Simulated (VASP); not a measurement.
Runs of VASP 6.6.1 on CoO. The structure is that of space group P6_3mc (No. 186), or close to it. The cells are those of the table. 

| potentials or basis | cell | cutoff (eV) | gap on the mesh (eV) | pressure (GPa) | largest force (eV/Å) |
| --- | --- | --- | --- | --- | --- |
| VASP PAW PBE potentials, release 64 (Co, O) | a = 3.198, b = 3.198, c = 5.229 Å, angles 90.0, 90.0, 120.0°, 4 atoms | 600 | none | -16.6 | 0.04 |
| VASP PAW PBE potentials, release 64 (Co_sv, O) | a = 3.110, b = 3.110, c = 5.085 Å, angles 90.0, 90.0, 120.0°, 4 atoms | 700 | none | -4.1 | 0.08 |
| VASP PAW PBE potentials, release 64 (Co, O) | a = 3.240, b = 3.240, c = 5.298 Å, angles 90.0, 90.0, 120.0°, 4 atoms | 600 | none | -20.0 | 0.03 |
| VASP PAW PBE potentials, release 64 (Co, O) | a = 3.379, b = 3.379, c = 5.525 Å, angles 90.0, 90.0, 120.0°, 4 atoms | 600 | none | (b) | 0.01 |
| VASP PAW PBE potentials, release 64 (Co_sv, O) | a = 3.198, b = 3.198, c = 5.229 Å, angles 90.0, 90.0, 120.0°, 4 atoms | 700 | none | -15.1 | 0.04 |
| VASP PAW PBE potentials, release 64 (Co, O) | a = 3.301, b = 3.301, c = 5.397 Å, angles 90.0, 90.0, 120.0°, 4 atoms | 600 | none | (a) | 0.01 |

Alike in all rows: task single point; level PBE+U; no spin polarisation; Co d U = 3.32 eV; k mesh 12 × 12 × 8; smearing gaussian 0.02 eV.

Task: Fill in the values left out.

Result: (a) -23.7; (b) -26.5.

Caveats: the run has no spin polarisation; U without spin polarisation on a metal has little footing; the cell stands under tension (at least some runs); the stress differs along the axes, from -19 to -12 GPa (at least some runs); the stress differs along the axes, from -8 to 4 GPa (at least some runs); the stress differs along the axes, from -18 to -10 GPa (at least some runs).

A gap of «none» marks levels without a gap at the run's occupations.

The runs don't all hold the same shells in valence.

Timing: 6 timed runs behind this (PBE+U single point; inputs of 4 atoms) took 3.2 to 9.4 min of wall time each (median 5.2 min), on one MPI rank of various AMD EPYC and Intel Xeon processors. Launch command: `mpirun -np 1 vasp_std > vasp.out`. The hosts were shared with other jobs, which can slow a run.
